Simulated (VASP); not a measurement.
# AgPt6 in VASP: relaxation of the atoms with PBE

Aim: the relaxation of the atoms of AgPt6 with PBE.

Everything below comes from runs of VASP 6.6.1. Logs are shortened: lines on timing, memory, paths and dates and some standing lists are left out, and cuts for length are marked.

**1. The cell of the first run**

The cell holds a slab with vacuum, 7 atoms: a = 2.775 Å, b = 2.775 Å, c = 30.593 Å, α = 90.00°, β = 90.00°, γ = 60.00°.

**2. Relaxation of the atoms, PBE**

Input file INCAR:

```
SYSTEM = AgPt6
  PREC = Accurate
  ENCUT = 520
  EDIFF = 1E-7
  ISMEAR = 0
  SIGMA = 0.1
  LREAL = .False.
  LASPH = .True.
  NELM = 100
  ALGO = Normal
  ISIF = 2
  LWAVE = .False.
  LCHARG = .False.
  LDIPOL = .True.
  IDIPOL = 3
  DIPOL = 0.5 0.5 0.500
  GGA = PE
  IBRION = 2
  NSW = 80
  EDIFFG = -0.01
  LUSENCCL = .False.
```

Input file KPOINTS:

```
regular mesh
0
Gamma
  18 18 1
  0 0 0
```

Input file POSCAR:

```
AgPt6
1.0
    2.7746870094      0.0000000000      0.0000000000
    1.3873435047      2.4029494377      0.0000000000
    0.0000000000      0.0000000000     30.5931347378
Pt Ag
6 1
Direct
    0.0000000000      0.0000000000      0.2778401126
    0.3333333333      0.3333333333      0.3518934084
    0.6666666667      0.6666666667      0.4259467042
    0.0000000000      0.0000000000      0.5000000000
    0.3333333333      0.3333333333      0.5740532958
    0.6666666667      0.6666666667      0.6481065916
    0.3333333333      0.3333333333      0.7221598874
```

Potentials or basis: VASP PAW PBE potentials, release 64 (Pt, Ag).

Command:

```sh
$ cat potpaw_PBE.64/Pt/POTCAR potpaw_PBE.64/Ag/POTCAR > POTCAR
$ mpirun -np 1 vasp_std > vasp.out
```

OUTCAR:

```text
SYSTEM = AgPt6
   PREC = Accurate
   ENCUT = 520
   EDIFF = 1E-7
   ISMEAR = 0
   LREAL = .False.
   LASPH = .True.
   NELM = 100
   ISIF = 2
   GGA = PE
   IBRION = 2
   NSW = 80
   EDIFFG = -0.01

 ion  position               nearest neighbor table
   1  0.000  0.000  0.278-   2 2.77   2 2.77   2 2.77
   2  0.333  0.333  0.352-   1 2.77   3 2.77   3 2.77   1 2.77   1 2.77   3 2.77
   3  0.667  0.667  0.426-   2 2.77   4 2.77   2 2.77   4 2.77   4 2.77   2 2.77
   4  0.000  0.000  0.500-   3 2.77   5 2.77   3 2.77   5 2.77   5 2.77   3 2.77
   5  0.333  0.333  0.574-   4 2.77   6 2.77   6 2.77   4 2.77   4 2.77   6 2.77
   6  0.667  0.667  0.648-   5 2.77   7 2.77   5 2.77   7 2.77   5 2.77   7 2.77
   7  0.333  0.333  0.722-   6 2.77   6 2.77   6 2.77

  LATTYP: Found a hexagonal cell.
 ALAT       =     2.7746870094
 C/A-ratio  =    11.0257966517

  Lattice vectors:

 A1 = (  -1.3873435047,  -2.4029494377,   0.0000000000)
 A2 = (   2.7746870094,   0.0000000000,   0.0000000000)
 A3 = (   0.0000000000,   0.0000000000,  30.5931347378)

Analysis of symmetry for initial positions (statically):
=====================================================================
 Subroutine PRICEL returns:
 Original cell was already a primitive cell.

 Routine SETGRP: Setting up the symmetry group for a
 hexagonal supercell.

 Subroutine GETGRP returns: Found  6 space group operations
 (whereof  6 operations were pure point group operations)
 out of a pool of 24 trial point group operations.

The static configuration has the point symmetry C_3v.

Analysis of symmetry for dynamics (positions and initial velocities):
=====================================================================
 Subroutine PRICEL returns:
 Original cell was already a primitive cell.

 Routine SETGRP: Setting up the symmetry group for a
 hexagonal supercell.

 Subroutine GETGRP returns: Found  6 space group operations
 (whereof  6 operations were pure point group operations)
 out of a pool of 24 trial point group operations.

The dynamic configuration has the point symmetry C_3v.

 Subroutine INISYM returns: Found  6 space group operations
 (whereof  6 operations are pure point group operations),
 and found     1 'primitive' translations

----------------------------------------------------------------------------------------

                                     Primitive cell

  volume of cell :     203.9777

  direct lattice vectors                    reciprocal lattice vectors
     2.774687009  0.000000000  0.000000000     0.360401010 -0.208077620  0.000000000
     1.387343505  2.402949438  0.000000000     0.000000000  0.416155240  0.000000000
     0.000000000  0.000000000 30.593134738     0.000000000  0.000000000  0.032687072

  length of vectors
     2.774687009  2.774687009 30.593134738     0.416155240  0.416155240  0.032687072

  position of ions in fractional coordinates (direct lattice)
     0.000000000  0.000000000  0.277840113
     0.333333333  0.333333333  0.351893408
     0.666666667  0.666666667  0.425946704
     0.000000000  0.000000000  0.500000000
     0.333333333  0.333333333  0.574053296
     0.666666667  0.666666667  0.648106592
     0.333333333  0.333333333  0.722159887

  ion indices of the primitive-cell ions
   primitive index   ion index
                 1           1
                 2           2
                 3           3
                 4           4
                 5           5
                 6           6
                 7           7

----------------------------------------------------------------------------------------

 KPOINTS: regular mesh

Automatic generation of k-mesh.
 Grid dimensions read from file:
 generate k-points for:   18   18    1

 Generating k-lattice:

  Cartesian coordinates                     Fractional coordinates (reciprocal lattice)
     0.020022278 -0.011559868  0.000000000     0.055555556 -0.000000000  0.000000000
     0.000000000  0.023119736  0.000000000     0.000000000  0.055555556  0.000000000
     0.000000000  0.000000000  0.032687072     0.000000000  0.000000000  1.000000000

  Length of vectors
     0.023119736  0.023119736  0.032687072

  Shift w.r.t. Gamma in fractional coordinates (k-lattice)
     0.000000000  0.000000000  0.000000000

 Subroutine IBZKPT returns following result:
 ===========================================

 Found     37 irreducible k-points:

 Following reciprocal coordinates:
            Coordinates               Weight
  0.000000  0.000000  0.000000      1.000000
  0.055556  0.000000  0.000000      6.000000
  0.111111  0.000000  0.000000      6.000000
  0.166667  0.000000  0.000000      6.000000
  0.222222  0.000000  0.000000      6.000000
  0.277778  0.000000  0.000000      6.000000
[... 16 lines left out ...]
  0.444444  0.111111  0.000000     12.000000
  0.500000  0.111111  0.000000     12.000000
 [... further k-points ...]
   k-points           NKPTS =     37   k-points in BZ     NKDIM =     37   number of bands    NBANDS=     42
   number of dos      NEDOS =    301   number of ions     NIONS =      7
   total plane-waves  NPLWV = 138240
   dimension x,y,z NGX =    24 NGY =   24 NGZ =  240
   dimension x,y,z NGXF=    48 NGYF=   48 NGZF=  480
   ions per type =               6   1
   NGX,Y,Z   is equivalent  to a cutoff of  14.38, 14.38, 13.04 a.u.
   NGXF,Y,Z  is equivalent  to a cutoff of  28.76, 28.76, 26.08 a.u.
 SYSTEM =  AgPt6
   PREC   = accura    normal or accurate (medium, high low for compatibility)
   ISTART =      0    job   : 0-new  1-cont  2-samecut
   ICHARG =      2    charge: 1-file 2-atom 10-const
   ISPIN  =      1    spin polarized calculation?
   LNONCOLLINEAR =      F non collinear calculations
   LSORBIT =      F    spin-orbit coupling
   LASPH  =      T    aspherical Exc in radial PAW
   ENCUT  =  520.0 eV  38.22 Ry    6.18 a.u.   5.16  5.16 56.88*2*pi/ulx,y,z
   NELM   =    100;   NELMIN=  2; NELMDL= -5     # of ELM steps
   EDIFF  = 0.1E-06   stopping-criterion for ELM
   LREAL  =      F    real-space projection
   EDIFFG = -.1E-01   stopping-criterion for IOM
   NSW    =     80    number of steps for IOM
   IBRION =      2    ionic relax: 0-MD 1-quasi-New 2-CG
   NFREE  =      1    steps in history (QN), initial steepest desc. (CG)
   ISIF   =      2    stress and relaxation
   ISYM   =      2    0-nonsym 1-usesym 2-fastsym
   POTIM  = 0.5000    time-step for ionic-motion
   TEBEG  =    0.0;   TEEND  =   0.0 temperature during run
   PSTRESS=    0.0 pullay stress
   NELECT =      71.0000    total number of electrons
   NUPDOWN=      -1.0000    fix difference up-down
   EMIN   =  10.00;   EMAX   =-10.00  energy-range for DOS
   EFERMI =   0.00;   METHOD = LEGACY
   ISMEAR =     0;   SIGMA  =   0.10  broadening in eV -4-tet -1-fermi 0-gaus
   EFERMI_NEDOS =   21; number of points for ismear=-14 and -15
   IALGO  =     38    algorithm
   IMIX   =      4    mixing-type and parameters
     AMIX     =   0.40;   BMIX     =  1.00
     AMIX_MAG =   1.60;   BMIX_MAG =  1.00
  volume/ion in A,a.u.               =      29.14       196.64
  Fermi-wavevector in a.u.,A,eV,Ry     =   1.151596  2.176201 18.043678  1.326173
  Thomas-Fermi vector in A             =   2.288252
   LORBIT       =      0    0 simple, 1 ext, 2 COOP (PROOUT), +10 PAW based schemes
   GGA     = PE    functional components
   LHFCALC =     F    Hartree Fock is set to
   AEXX    =    0.0000 exact exchange contribution
   IVDW    =     0    specifies the selected vdW correction
   LEPSILON=     F    determine dielectric tensor
   LRPA    =     F    only Hartree local field effects (RPA)
 conjugate gradient relaxation of ions
 non-spin polarized calculation
 Gauss-broadening in eV      SIGMA  =   0.10
  energy-cutoff  :      520.00
  volume of cell :      203.98
 maximum number of plane-waves:      5535
 NGX is ok and might be reduce to    24
   NGX = 11   NGY = 11   NGZ =113

--------------------------------------- Ionic step        1  -------------------------------------------

 number of electron      71.0000005 magnetization

 Free energy of the ion-electron system (eV)
  ---------------------------------------------------
  ext. energy  EPLUGINS =         0.00000000
  ---------------------------------------------------
  free energy    TOTEN  =       -38.20370773 eV

  energy without entropy =      -38.14231925  energy(sigma->0) =      -38.17301349

------------------------ aborting loop because EDIFF is reached ----------------------------------------

  FORCE on cell =-STRESS in cart. coord.  units (eV):
  Direction    XX          YY          ZZ          XY          YZ          ZX
  --------------------------------------------------------------------------------------
  -------------------------------------------------------------------------------------
  Total        3.6840872      3.6840872      6.7742285     -0.0000000      0.0000000      0.0000000
  in kB       28.9372910     28.9372910     53.2093322     -0.0000000      0.0000000      0.0000000
  external PRESSURE =      37.0279714 kB  Pullay stress =       0.0000000 kB
[... 104 lines left out ...]
  FREE ENERGIE OF THE ION-ELECTRON SYSTEM (eV)
  ---------------------------------------------------
  free  energy   TOTEN  =       -38.2681703281 eV

  energy  without entropy=      -38.2079779200  energy(sigma->0) =      -38.23807412

 dipolmoment           0.000000      0.000000      0.002761 electrons x Angstroem

[... ionic steps 4 to 14 ...]

--------------------------------------- Ionic step       15  -------------------------------------------

 number of electron      71.0000001 magnetization

------------------------ aborting loop because EDIFF is reached ----------------------------------------
[... 77 lines left out ...]
--------------------------------------- Ionic step       17  -------------------------------------------

 number of electron      71.0000000 magnetization

 dipolmoment           0.000000      0.000000     -0.035012 electrons x Angstroem

 Free energy of the ion-electron system (eV)
  ---------------------------------------------------
  ext. energy  EPLUGINS =         0.00000000
  ---------------------------------------------------
  free energy    TOTEN  =       -38.34307123 eV

  energy without entropy =      -38.28242719  energy(sigma->0) =      -38.31274921

 E-fermi :   3.1341     XC(G=0):  -7.6481

 val. band max:        3.1334617490   @ k =   0.1667   0.0000   0.0000
 cond. band min:       3.1381707693   @ k =   0.4444   0.2222   0.0000
 fundamental gap:      0.0047090204
 Fermi energy:         3.1340837780

 k-point     1 :       0.0000    0.0000    0.0000
  band No.  band energies     occupation
      1      -6.5506      2.00000
      2      -5.8891      2.00000
      3      -5.1053      2.00000
      4      -4.3879      2.00000
      5      -4.0092      2.00000
      6      -3.8118      2.00000
[... 1069 lines left out ...]
     41       7.3470      0.00000
     42       8.1577      0.00000

 [... further k-points ...]

------------------------ aborting loop because EDIFF is reached ----------------------------------------

 vacuum level on the upper side and lower side of the slab       (xc-potential included)        -0.528         0.407

  FORCE on cell =-STRESS in cart. coord.  units (eV):
  Direction    XX          YY          ZZ          XY          YZ          ZX
  --------------------------------------------------------------------------------------
  -------------------------------------------------------------------------------------
  Total       -0.2478476     -0.2478476     -0.0781057      0.0000000      0.0000000     -0.0000000
  in kB       -1.9467612     -1.9467612     -0.6134946      0.0000000      0.0000000     -0.0000000
  external PRESSURE =      -1.5023390 kB  Pullay stress =       0.0000000 kB
[... 22 lines left out ...]
  FREE ENERGIE OF THE ION-ELECTRON SYSTEM (eV)
  ---------------------------------------------------
  free  energy   TOTEN  =       -38.3430712332 eV

  energy  without entropy=      -38.2824271922  energy(sigma->0) =      -38.31274921

 reached required accuracy - stopping structural energy minimisation

 vacuum level on the upper side and lower side of the slab         7.832         8.785
```

It took 61 min on 1 × NVIDIA H100 80GB with 1 thread of AMD EPYC 7R13 (Zen 3), shared host; peak memory 1.6 GiB.

What came out:

```yaml
Free_energy: -38.3431 eV
Energy_gained_by_relaxing: 19.9 meV/atom
Ionic_steps: 17
Largest_force_after_relaxing: 0.009 eV/Å
```

Forces in eV/Å, atoms in the order of the input:
```
Pt   0.000  0.000 -0.002
Pt   0.000  0.000  0.002
Pt   0.000  0.000 -0.004
Pt   0.000  0.000  0.009
Pt   0.000  0.000 -0.008
Pt   0.000  0.000  0.002
Ag   0.000  0.000  0.001
```

Step by step:
| step | energy change (eV) | largest force (eV/Å) | pressure (GPa) |
| --- | --- | --- | --- |
| 1 | 0.0000 | 0.8992 | 3.70 |
| 2 | -0.0456 | 0.5419 | 3.19 |
| 3 | -0.0645 | 0.4865 | 2.66 |
| 4 | -0.0842 | 0.2760 | 2.29 |
| 5 | -0.0868 | 0.4824 | 2.11 |
| 6 | -0.1065 | 0.2804 | 1.68 |
| 7 | -0.1240 | 0.4048 | 0.74 |
| 8 | -0.1337 | 0.1571 | 0.25 |
| 9 | -0.1337 | 0.1523 | 0.26 |
| 10 | -0.1366 | 0.0996 | 0.12 |
| 11 | -0.1388 | 0.0707 | -0.18 |
| 12 | -0.1389 | 0.0649 | -0.13 |
| 13 | -0.1392 | 0.0466 | -0.16 |
| 14 | -0.1393 | 0.0250 | -0.15 |
| 15 | -0.1394 | 0.0140 | -0.15 |
| 16 | -0.1394 | 0.0133 | -0.15 |
| 17 | -0.1394 | 0.0094 | -0.15 |

Final structure:
```
Pt Ag
1.0
     2.77469    0.00000    0.00000
     1.38734    2.40295    0.00000
     0.00000    0.00000   30.59313
Pt Ag
6 1
Cartesian
  2.7747 0.0000 8.2947
  1.3873 0.8010 10.6379
  2.7747 1.6020 12.9538
  1.3873 2.4029 15.2656
  1.3873 0.8010 17.5891
  2.7747 1.6020 19.9518
  1.3873 0.8010 22.3831
```

Caveat: the highest band is partly filled, so the run has too few bands; spin-orbit coupling is left out, which moves the levels of the heavy elements.
